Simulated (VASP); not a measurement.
# Si (a cell with a defect) in VASP: further runs

Si (a cell with a defect) is run at these levels: PBE; tasks: single point.

Program: VASP 6.6.1. These are calculated values, not measurements. Logs are shortened: lines on timing, memory, paths and dates and some standing lists are left out, and cuts for length are marked.

### Step 1. The cell of the first run

The cell holds a defect, 17 atoms: a = 7.679 Å, b = 7.679 Å, c = 7.679 Å, α = 60.00°, β = 60.00°, γ = 60.00°.

### Step 2. Single point, PBE

File INCAR:

```
  PREC = Accurate
  ENCUT = 520
  EDIFF = 1E-6
  ISMEAR = 0
  SIGMA = 0.02
  LREAL = Auto
  LASPH = T
  NELM = 60
  ALGO = Normal
  ISIF = 2
  LWAVE = F
  LCHARG = F
  GGA = PE
  NBANDS = 48
```

File KPOINTS:

```
regular mesh
0
Gamma
  2 2 2
```

File POSCAR:

```
Si
1.0
    0.0000000000      5.4300000000      5.4300000000
    5.4300000000      0.0000000000      5.4300000000
    5.4300000000      5.4300000000      0.0000000000
Si
17
Direct
   -0.0247873849     -0.0253564457      0.0748728361
    0.1322796501      0.1316807551      0.1274251381
    0.0177438306      0.0181893186      0.5019633517
    0.1027990792      0.1018679558      0.6923860037
    0.0074945672      0.5028150092     -0.0140223757
    0.1325840700      0.6081365562      0.1266549724
    0.0193311234      0.4606464088      0.5009604052
    0.1380756906      0.6235988950      0.6134081031
    0.5034627072      0.0066720994     -0.0137076427
    0.6085959484      0.1317639042      0.1272357274
    0.4618645488      0.0185682320      0.5017135359
    0.6241295580      0.1378078269      0.6137216390
    0.5036499079      0.5028611418     -0.0141349908
    0.6364802026      0.6356168508      0.0912706262
    0.5121234807      0.5117214549      0.4640413444
    0.6248844383      0.6237779926      0.6133094843
    0.8356800184      0.8346730203      0.4937941989
```

Potentials or basis: VASP PAW PBE potentials, release 64 (Si).

Launch:

```
$ cat potpaw_PBE.64/Si/POTCAR > POTCAR
$ mpirun -np 1 vasp_std > vasp.out
```

OUTCAR:

```text
PREC = Accurate
   ENCUT = 520
   EDIFF = 1E-6
   ISMEAR = 0
   LREAL = Auto
   LASPH = T
   NELM = 60
   ISIF = 2
   GGA = PE

 ion  position               nearest neighbor table
   1  0.975  0.975  0.075-  10 2.35   2 2.35   6 2.35   4 2.40  17 2.63
   2  0.132  0.132  0.127-   5 2.33   9 2.33   1 2.35   3 2.35
   3  0.018  0.018  0.502-   4 2.30   2 2.35  17 2.47  12 2.48   8 2.48
   4  0.103  0.102  0.692-   7 2.30  11 2.30   3 2.30   1 2.40
   5  0.007  0.503  0.986-  14 2.33   6 2.33   2 2.33   8 2.34
   6  0.133  0.608  0.127-  13 2.33   5 2.33   1 2.35   7 2.35
   7  0.019  0.461  0.501-   4 2.30   6 2.35  17 2.47   8 2.48  16 2.48
   8  0.138  0.624  0.613-   5 2.34  15 2.35  17 2.40   7 2.48   3 2.48
   9  0.503  0.007  0.986-  14 2.33  10 2.33   2 2.33  12 2.34
  10  0.609  0.132  0.127-  13 2.33   9 2.33   1 2.35  11 2.35
  11  0.462  0.019  0.502-   4 2.30  10 2.35  17 2.47  12 2.48  16 2.48
  12  0.624  0.138  0.614-   9 2.34  15 2.35  17 2.40  11 2.48   3 2.48
  13  0.504  0.503  0.986-  14 2.33   6 2.33  10 2.33  16 2.34
  14  0.636  0.636  0.091-  13 2.33   5 2.33   9 2.33  15 2.34
  15  0.512  0.512  0.464-  14 2.34  12 2.35   8 2.35  16 2.35
  16  0.625  0.624  0.613-  13 2.34  15 2.35  17 2.39   7 2.48  11 2.48
  17  0.836  0.835  0.494-  16 2.39   8 2.40  12 2.40   3 2.47  11 2.47   7 2.47   1 2.63

  LATTYP: Found a face centered cubic cell.
 ALAT       =    10.8600000000

  Lattice vectors:

 A1 = (   0.0000000000,   5.4300000000,   5.4300000000)
 A2 = (   5.4300000000,   0.0000000000,   5.4300000000)
 A3 = (   5.4300000000,   5.4300000000,   0.0000000000)

Analysis of symmetry for initial positions (statically):
=====================================================================
 Subroutine PRICEL returns:
 Original cell was already a primitive cell.

 Routine SETGRP: Setting up the symmetry group for a
 face centered cubic supercell.

 Subroutine GETGRP returns: Found  1 space group operations
 (whereof  1 operations were pure point group operations)
 out of a pool of 48 trial point group operations.

The static configuration has the point symmetry C_1 .

Analysis of symmetry for dynamics (positions and initial velocities):
=====================================================================
 Subroutine PRICEL returns:
 Original cell was already a primitive cell.

 Routine SETGRP: Setting up the symmetry group for a
 face centered cubic supercell.

 Subroutine GETGRP returns: Found  1 space group operations
 (whereof  1 operations were pure point group operations)
 out of a pool of 48 trial point group operations.

The dynamic configuration has the point symmetry C_1 .

 Subroutine INISYM returns: Found  1 space group operations
 (whereof  1 operations are pure point group operations),
 and found     1 'primitive' translations

----------------------------------------------------------------------------------------

                                     Primitive cell

  volume of cell :     320.2060

  direct lattice vectors                    reciprocal lattice vectors
     0.000000000  5.430000000  5.430000000    -0.092081031  0.092081031  0.092081031
     5.430000000  0.000000000  5.430000000     0.092081031 -0.092081031  0.092081031
     5.430000000  5.430000000  0.000000000     0.092081031  0.092081031 -0.092081031

  length of vectors
     7.679179644  7.679179644  7.679179644     0.159489025  0.159489025  0.159489025

  position of ions in fractional coordinates (direct lattice)
     0.975212615  0.974643554  0.074872836
     0.132279650  0.131680755  0.127425138
     0.017743831  0.018189319  0.501963352
     0.102799079  0.101867956  0.692386004
     0.007494567  0.502815009  0.985977624
     0.132584070  0.608136556  0.126654972
[... 9 lines left out ...]
     0.624884438  0.623777993  0.613309484
     0.835680018  0.834673020  0.493794199

  ion indices of the primitive-cell ions
   primitive index   ion index
                 1           1
                 2           2
                 3           3
                 4           4
                 5           5
                 6           6
[... 9 lines left out ...]
                16          16
                17          17

----------------------------------------------------------------------------------------

 KPOINTS: regular mesh

Automatic generation of k-mesh.
 Grid dimensions read from file:
 generate k-points for:    2    2    2

 Generating k-lattice:

  Cartesian coordinates                     Fractional coordinates (reciprocal lattice)
    -0.046040516  0.046040516  0.046040516     0.500000000  0.000000000  0.000000000
     0.046040516 -0.046040516  0.046040516     0.000000000  0.500000000  0.000000000
     0.046040516  0.046040516 -0.046040516     0.000000000  0.000000000  0.500000000

  Length of vectors
     0.079744512  0.079744512  0.079744512

  Shift w.r.t. Gamma in fractional coordinates (k-lattice)
     0.000000000  0.000000000  0.000000000

 Subroutine IBZKPT returns following result:
 ===========================================

 Found      8 irreducible k-points:

 Following reciprocal coordinates:
            Coordinates               Weight
  0.000000  0.000000  0.000000      1.000000
  0.500000  0.000000  0.000000      1.000000
  0.000000  0.500000  0.000000      1.000000
  0.000000  0.000000  0.500000      1.000000
  0.500000  0.500000  0.500000      1.000000
  0.500000  0.500000  0.000000      1.000000
  0.000000  0.500000  0.500000      1.000000
  0.500000  0.000000  0.500000      1.000000
   k-points           NKPTS =      8   k-points in BZ     NKDIM =      8   number of bands    NBANDS=     48
   number of dos      NEDOS =    301   number of ions     NIONS =     17
   total plane-waves  NPLWV = 216000
   dimension x,y,z NGX =    60 NGY =   60 NGZ =   60
   dimension x,y,z NGXF=   120 NGYF=  120 NGZF=  120
   ions per type =              17
   NGX,Y,Z   is equivalent  to a cutoff of  12.99, 12.99, 12.99 a.u.
   NGXF,Y,Z  is equivalent  to a cutoff of  25.98, 25.98, 25.98 a.u.
 SYSTEM =  unknown system
   PREC   = accura    normal or accurate (medium, high low for compatibility)
   ISTART =      0    job   : 0-new  1-cont  2-samecut
   ICHARG =      2    charge: 1-file 2-atom 10-const
   ISPIN  =      1    spin polarized calculation?
   LNONCOLLINEAR =      F non collinear calculations
   LSORBIT =      F    spin-orbit coupling
   LASPH  =      T    aspherical Exc in radial PAW
   ENCUT  =  520.0 eV  38.22 Ry    6.18 a.u.  14.28 14.28 14.28*2*pi/ulx,y,z
   NELM   =     60;   NELMIN=  2; NELMDL= -5     # of ELM steps
   EDIFF  = 0.1E-05   stopping-criterion for ELM
   LREAL  =      T    real-space projection
   EDIFFG = 0.1E-04   stopping-criterion for IOM
   NSW    =      0    number of steps for IOM
   IBRION =     -1    ionic relax: 0-MD 1-quasi-New 2-CG
   NFREE  =      0    steps in history (QN), initial steepest desc. (CG)
   ISIF   =      2    stress and relaxation
   ISYM   =      2    0-nonsym 1-usesym 2-fastsym
   POTIM  = 0.5000    time-step for ionic-motion
   TEBEG  =    0.0;   TEEND  =   0.0 temperature during run
   PSTRESS=    0.0 pullay stress
   NELECT =      68.0000    total number of electrons
   NUPDOWN=      -1.0000    fix difference up-down
   EMIN   =  10.00;   EMAX   =-10.00  energy-range for DOS
   EFERMI =   0.00;   METHOD = LEGACY
   ISMEAR =     0;   SIGMA  =   0.02  broadening in eV -4-tet -1-fermi 0-gaus
   EFERMI_NEDOS =   21; number of points for ismear=-14 and -15
   IALGO  =     38    algorithm
   IMIX   =      4    mixing-type and parameters
     AMIX     =   0.40;   BMIX     =  1.00
     AMIX_MAG =   1.60;   BMIX_MAG =  1.00
  volume/ion in A,a.u.               =      18.84       127.11
  Fermi-wavevector in a.u.,A,eV,Ry     =   0.976715  1.845724 12.979587  0.953973
  Thomas-Fermi vector in A             =   2.107356
   LORBIT       =      0    0 simple, 1 ext, 2 COOP (PROOUT), +10 PAW based schemes
   GGA     = PE    functional components
   LHFCALC =     F    Hartree Fock is set to
   AEXX    =    0.0000 exact exchange contribution
   IVDW    =     0    specifies the selected vdW correction
   LEPSILON=     F    determine dielectric tensor
   LRPA    =     F    only Hartree local field effects (RPA)
 non-spin polarized calculation
 Gauss-broadening in eV      SIGMA  =   0.02
  energy-cutoff  :      520.00
  volume of cell :      320.21
 maximum number of plane-waves:      8646
 NGX is ok and might be reduce to    60
   NGX = 29   NGY = 29   NGZ = 29

 number of electron      68.0000000 magnetization

 Free energy of the ion-electron system (eV)
  ---------------------------------------------------
  ext. energy  EPLUGINS =         0.00000000
  ---------------------------------------------------
  free energy    TOTEN  =       -87.70823666 eV

  energy without entropy =      -87.70423666  energy(sigma->0) =      -87.70623666

 E-fermi :   6.7637     XC(G=0):  -9.6970

 val. band max:        6.7323817215   @ k =   0.0000   0.0000   0.0000
 cond. band min:       6.7694394557   @ k =   0.5000   0.5000   0.0000
 fundamental gap:      0.0370577343
 Fermi energy:         6.7637145702

 k-point     1 :       0.0000    0.0000    0.0000
  band No.  band energies     occupation
      1      -6.2287      2.00000
      2      -3.8633      2.00000
      3      -3.5917      2.00000
      4      -3.5881      2.00000
      5      -3.4025      2.00000
      6      -2.7152      2.00000
[... 38 lines left out ...]
     45       8.4578      0.00000
     46       8.8774      0.00000

 k-point     2 :       0.5000    0.0000    0.0000
  band No.  band energies     occupation
      1      -5.7621      2.00000
      2      -4.9874      2.00000
      3      -3.6111      2.00000
      4      -3.3858      2.00000
      5      -3.1987      2.00000
      6      -3.0132      2.00000
[... 286 lines left out ...]
 k-point     8 :       0.5000    0.0000    0.5000
  band No.  band energies     occupation
      1      -5.6303      2.00000
      2      -4.7059      2.00000
      3      -4.0446      2.00000
      4      -3.8430      2.00000
      5      -3.7958      2.00000
      6      -3.6374      2.00000
[... 38 lines left out ...]
     45      10.2892      0.00000
     46      10.4004      0.00000
 [bands above 46 left out]

------------------------ aborting loop because EDIFF is reached ----------------------------------------

  FORCE on cell =-STRESS in cart. coord.  units (eV):
  Direction    XX          YY          ZZ          XY          YZ          ZX
  --------------------------------------------------------------------------------------
  -------------------------------------------------------------------------------------
  Total        8.5687818      8.6600702      8.6888174     -1.1195732      1.2205257      1.1440964
  in kB       42.8746101     43.3313789     43.4752178     -5.6018774      6.1070016      5.7245813
  external PRESSURE =      43.2270689 kB  Pullay stress =       0.0000000 kB

 VOLUME and BASIS-vectors are now :
 -----------------------------------------------------------------------------
  energy-cutoff  :      520.00
  volume of cell :      320.21
      direct lattice vectors                 reciprocal lattice vectors
     0.000000000  5.430000000  5.430000000    -0.092081031  0.092081031  0.092081031
     5.430000000  0.000000000  5.430000000     0.092081031 -0.092081031  0.092081031
     5.430000000  5.430000000  0.000000000     0.092081031  0.092081031 -0.092081031

 POSITION                                       TOTAL-FORCE (eV/Angst)
 -----------------------------------------------------------------------------------
      5.69887      5.70196     10.58772        -0.002067     -0.005833      0.007209
      1.40695      1.41020      1.43331         0.006411      0.004498     -0.003112
      2.82443      2.82201      0.19512        -0.003870      0.017387      0.030456
      4.31280      4.31786      1.11134         0.010441      0.014591     -0.015433
      8.08414      5.39455      2.77098        -0.007912     -0.005691     -0.001154
      3.98992      1.40767      4.02211         0.001745      0.007400     -0.007613
[... 9 lines left out ...]
      6.71738      6.72339      6.78024         0.010363     -0.002597     -0.017627
      7.21358      7.21904      9.07002        -0.058918     -0.057033      0.056239
 -----------------------------------------------------------------------------------
    total drift:                               -0.001015     -0.002160      0.001084

  FREE ENERGIE OF THE ION-ELECTRON SYSTEM (eV)
  ---------------------------------------------------
  free  energy   TOTEN  =       -87.7082366599 eV

  energy  without entropy=      -87.7042366639  energy(sigma->0) =      -87.70623666
```

Run time: 3 min. Hardware: 1 thread of Intel Xeon Platinum 8559C (Emerald Rapids), shared host; peak memory 0.46 GiB.

Results:

* Free energy: -87.7082 eV
* Pressure: 4.3 GPa
* Largest force: 0.099 eV/Å
* Band gap on the k mesh: zero (band 34 reaches 6.77 eV, above the bottom of band 35 at 6.71 eV)

Forces on the atoms (eV/Å):
```
Si  -0.002 -0.006  0.007
Si   0.006  0.004 -0.003
Si  -0.004  0.017  0.030
Si   0.010  0.015 -0.015
Si  -0.008 -0.006 -0.001
Si   0.002  0.007 -0.008
Si  -0.001 -0.004 -0.003
Si   0.015  0.016  0.002
Si  -0.001 -0.005  0.003
Si   0.007  0.003 -0.006
Si  -0.009 -0.023 -0.019
Si   0.007  0.014 -0.010
Si  -0.006  0.001  0.007
Si   0.011  0.009 -0.007
Si   0.022  0.018 -0.017
Si   0.010 -0.003 -0.018
Si  -0.059 -0.057  0.056
```

Caveat: the k points lie up to 0.50 Å⁻¹ apart.

(Continued in part 2 of 2.)
